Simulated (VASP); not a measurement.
# VSeO5 in VASP: single point with r2SCAN

Aim: the single point of VSeO5 with r2SCAN.

Everything below comes from runs of VASP 6.6.1. Logs are shortened: lines on timing, memory, paths and dates and some standing lists are left out, and cuts for length are marked.

### Step 1. The cell of the first run

The typed cell holds 14 atoms: a = 3.452 Å, b = 9.057 Å, c = 4.944 Å, α = 90.00°, β = 110.43°, γ = 90.00°.

### Step 2. Single point, r2SCAN

The input, POSCAR:

```
VSeO5
1.0
    3.3903583232      0.0000000000     -0.6485828344
    0.0000000000      9.0569884585      0.0000000000
   -0.8248435756      0.0000000000      4.8748193034
V Se O
2 2 10
Direct
    0.5000000000      0.5000000000      0.0000000000
    0.5000000000      0.0000000000      0.0000000000
    0.2054168599      0.7500000000      0.4109058008
    0.7945831401      0.2500000000      0.5890941992
    0.6911495782      0.7500000000      0.3823687775
    0.3088504218      0.2500000000      0.6176312225
    1.0720918846      0.6025344651      0.1442385600
   -0.0720918846      0.1025344651      0.8557614400
   -0.0720918846      0.3974655349      0.8557614400
    1.0720918846      0.8974655349      0.1442385600
    0.3469295352      0.6139826968      0.6938721929
    0.6530704648      0.1139826968      0.3061278071
    0.6530704648      0.3860173032      0.3061278071
    0.3469295352      0.8860173032      0.6938721929
```

The input, INCAR.step1:

```
ALGO = Normal
EDIFF = 1E-4
ENCUT = 520
GGA = PE
ISMEAR = 1
LASPH = True
LCHARG = False
LREAL = False
LWAVE = True
NBANDS = 62
NELM = 60
PREC = Accurate
SIGMA = 0.0286
```

The input, INCAR.step2:

```
ALGO = Normal
EDIFF = 1E-6
ENCUT = 520
ISIF = 2
ISMEAR = 1
ISTART = 1
LASPH = True
LCHARG = False
LMIXTAU = True
LREAL = False
LWAVE = False
METAGGA = R2SCAN
NBANDS = 62
NELM = 60
PREC = Accurate
SIGMA = 0.0286
```

The input, KPOINTS:

```
k-points
0
Gamma
  4 2 4
```

Potentials or basis: VASP PAW PBE potentials, release 64 (V_sv, Se, O).

On the command line:

```sh
cat potpaw_PBE.64/V_sv/POTCAR potpaw_PBE.64/Se/POTCAR potpaw_PBE.64/O/POTCAR > POTCAR
cp INCAR.step1 INCAR
mpirun -np 1 vasp_std > vasp.out
cp INCAR.step2 INCAR
mpirun -np 1 vasp_std > vasp.out
```

OUTCAR:

```text
EDIFF = 1E-6
   ENCUT = 520
   ISIF = 2
   ISMEAR = 1
   ISTART = 1
   LASPH = True
   LREAL = False
   METAGGA = R2SCAN
   NELM = 60
   PREC = Accurate

 ion  position               nearest neighbor table
   1  0.500  0.500  0.000-  11 1.75  13 1.75   7 2.07   9 2.07   9 2.07   7 2.07
   2  0.500  0.000  0.000-  12 1.75  14 1.75  10 2.07   8 2.07  10 2.07   8 2.07
   3  0.205  0.750  0.411-   5 1.73   5 1.73  14 1.80  11 1.80  10 1.82   7 1.82
   4  0.795  0.250  0.589-   6 1.73   6 1.73  12 1.80  13 1.80   8 1.82   9 1.82
   5  0.691  0.750  0.382-   3 1.73   3 1.73
   6  0.309  0.250  0.618-   4 1.73   4 1.73
   7  0.072  0.603  0.144-   3 1.82   1 2.07   1 2.07
   8  0.928  0.103  0.856-   4 1.82   2 2.07   2 2.07
   9  0.928  0.397  0.856-   4 1.82   1 2.07   1 2.07
  10  0.072  0.897  0.144-   3 1.82   2 2.07   2 2.07
  11  0.347  0.614  0.694-   1 1.75   3 1.80
  12  0.653  0.114  0.306-   2 1.75   4 1.80
  13  0.653  0.386  0.306-   1 1.75   4 1.80
  14  0.347  0.886  0.694-   2 1.75   3 1.80

  LATTYP: Found a simple monoclinic cell.
 ALAT       =     3.4518385323
 B/A-ratio  =     2.6238157938
 C/A-ratio  =     1.4322744803
 COS(beta)  =    -0.3490573162

  Lattice vectors:

 A1 = (   3.3903583232,   0.0000000000,  -0.6485828344)
 A2 = (   0.0000000000,  -9.0569884585,   0.0000000000)
 A3 = (  -2.5655147476,   0.0000000000,  -4.2262364690)

Analysis of symmetry for initial positions (statically):
=====================================================================
 Subroutine PRICEL returns:
 Original cell was already a primitive cell.

 Routine SETGRP: Setting up the symmetry group for a
 simple monoclinic supercell.

 Subroutine GETGRP returns: Found  4 space group operations
 (whereof  2 operations were pure point group operations)
 out of a pool of  4 trial point group operations.

The static configuration has the point symmetry S_2 .
 The point group associated with its full space group is C_2h.

Analysis of symmetry for dynamics (positions and initial velocities):
=====================================================================
 Subroutine PRICEL returns:
 Original cell was already a primitive cell.

 Routine SETGRP: Setting up the symmetry group for a
 simple monoclinic supercell.

 Subroutine GETGRP returns: Found  4 space group operations
 (whereof  2 operations were pure point group operations)
 out of a pool of  4 trial point group operations.
[... 135 lines left out ...]
   EFERMI =   0.00;   METHOD = LEGACY
   ISMEAR =     1;   SIGMA  =   0.03  broadening in eV -4-tet -1-fermi 0-gaus
   EFERMI_NEDOS =   21; number of points for ismear=-14 and -15
   IALGO  =     38    algorithm
   IMIX   =      4    mixing-type and parameters
     AMIX     =   0.40;   BMIX     =  1.00
     AMIX_MAG =   1.60;   BMIX_MAG =  1.00
  volume/ion in A,a.u.               =      10.35        69.82
  Fermi-wavevector in a.u.,A,eV,Ry     =   1.437201  2.715917 28.103488  2.065548
  Thomas-Fermi vector in A             =   2.556305
   LORBIT       =      0    0 simple, 1 ext, 2 COOP (PROOUT), +10 PAW based schemes
   METAGGA = R2SCAN    functional components
   LHFCALC =     F    Hartree Fock is set to
   AEXX    =    0.0000 exact exchange contribution
   IVDW    =     0    specifies the selected vdW correction
   LEPSILON=     F    determine dielectric tensor
   LRPA    =     F    only Hartree local field effects (RPA)
 non-spin polarized calculation
 Methfessel and Paxton  Order N= 1 SIGMA  =   0.03
  energy-cutoff  :      520.00
  volume of cell :      144.84
 maximum number of plane-waves:      3934
 NGX is ok and might be reduce to    28
   NGX = 13   NGY = 33   NGZ = 19

 number of electron      98.0000035 magnetization

 Free energy of the ion-electron system (eV)
  ---------------------------------------------------
  ext. energy  EPLUGINS =         0.00000000
  ---------------------------------------------------
  free energy    TOTEN  =      -132.55931868 eV

  energy without entropy =     -132.55751658  energy(sigma->0) =     -132.55871798

 E-fermi :   4.7516     XC(G=0): -11.7780

 val. band max:        4.7438973537   @ k =   0.5000   0.0000   0.0000
 cond. band min:       4.7583406561   @ k =   0.2500   0.5000   0.2500
 fundamental gap:      0.0144433024
 Fermi energy:         4.7516128897

 k-point     1 :       0.0000    0.0000    0.0000
  band No.  band energies     occupation
      1     -63.8052      2.00000
      2     -63.8051      2.00000
      3     -36.8358      2.00000
      4     -36.8350      2.00000
      5     -36.3130      2.00000
      6     -36.3129      2.00000
[... 1269 lines left out ...]
     60       9.6893      0.00000
     61      10.6661      0.00000
 [bands above 61 left out]

------------------------ aborting loop because EDIFF is reached ----------------------------------------

  FORCE on cell =-STRESS in cart. coord.  units (eV):
  Direction    XX          YY          ZZ          XY          YZ          ZX
  --------------------------------------------------------------------------------------
  -------------------------------------------------------------------------------------
  Total        0.5491121      0.8105494      0.9664134      0.0000000      0.0000000      0.0855128
  in kB        6.0739886      8.9658714     10.6899563      0.0000000      0.0000000      0.9458978
  external PRESSURE =       8.5766054 kB  Pullay stress =       0.0000000 kB

 VOLUME and BASIS-vectors are now :
 -----------------------------------------------------------------------------
  energy-cutoff  :      520.00
  volume of cell :      144.84
      direct lattice vectors                 reciprocal lattice vectors
     3.390358323  0.000000000 -0.648582834     0.304820905  0.000000000  0.051577207
     0.000000000  9.056988458  0.000000000     0.000000000  0.110411977  0.000000000
    -0.824843576  0.000000000  4.874819303     0.040555679  0.000000000  0.211998030

 POSITION                                       TOTAL-FORCE (eV/Angst)
 -----------------------------------------------------------------------------------
      1.69518      4.52849     -0.32429         0.000000      0.000000      0.000000
      1.69518      0.00000     -0.32429         0.000000      0.000000      0.000000
      0.35750      6.79274      1.86986         0.004508      0.000000      0.020893
      2.20801      2.26425      2.35637        -0.004508      0.000000     -0.020893
      2.02785      6.79274      1.41571        -0.000644      0.000000     -0.006252
      0.53766      2.26425      2.81053         0.000644      0.000000      0.006252
      0.12544      5.45715      0.65638        -0.009006     -0.055877     -0.047980
      2.44007      0.92865      3.56986         0.009006     -0.055877      0.047980
      2.44007      3.59984      3.56986         0.009006      0.055877      0.047980
      0.12544      8.12833      0.65638        -0.009006      0.055877     -0.047980
      0.60388      5.56083      3.15749        -0.007982      0.020379     -0.040901
      1.96164      1.03234      1.06875         0.007982      0.020379      0.040901
      1.96164      3.49615      1.06875         0.007982     -0.020379      0.040901
      0.60388      8.02465      3.15749        -0.007982     -0.020379     -0.040901
 -----------------------------------------------------------------------------------
    total drift:                               -0.000000      0.000000      0.000000

  FREE ENERGIE OF THE ION-ELECTRON SYSTEM (eV)
  ---------------------------------------------------
  free  energy   TOTEN  =      -132.5593186839 eV

  energy  without entropy=     -132.5575165753  energy(sigma->0) =     -132.55871798
```

Wall time 11 min (1 thread of Intel Xeon Platinum 8488C (Sapphire Rapids), shared host); peak memory 0.38 GiB.

What came out:

```yaml
Free_energy: -132.5593 eV
Pressure: 0.9 GPa
Largest_force: 0.074 eV/Å
Band_gap_on_the_k_mesh: zero (bands 49 and 50 overlap by 0.51 eV)
```

Forces in eV/Å, atoms in the order of the input:
```
V    0.000  0.000  0.000
V    0.000  0.000  0.000
Se   0.005  0.000  0.021
Se  -0.005  0.000 -0.021
O   -0.001  0.000 -0.006
O    0.001  0.000  0.006
O   -0.009 -0.056 -0.048
O    0.009 -0.056  0.048
O    0.009  0.056  0.048
O   -0.009  0.056 -0.048
O   -0.008  0.020 -0.041
O    0.008  0.020  0.041
O    0.008 -0.020  0.041
O   -0.008 -0.020 -0.041
```

Stress tensor (GPa, compression positive):
```
0.61 0.00 0.09
0.00 0.90 0.00
0.09 0.00 1.07
```

Caveat: the k points lie up to 0.49 Å⁻¹ apart, too coarse for converged energies and pressures of a metal; the PAW data sets were made with another functional, which shifts forces and pressure a little; the run has no spin polarisation; semilocal functionals often make such compounds metallic where correlation or magnetic order opens a gap, which also shifts bond lengths. With open d or f shells a metallic result of r2SCAN can be an artefact of self-interaction; +U or a hybrid may open a gap.
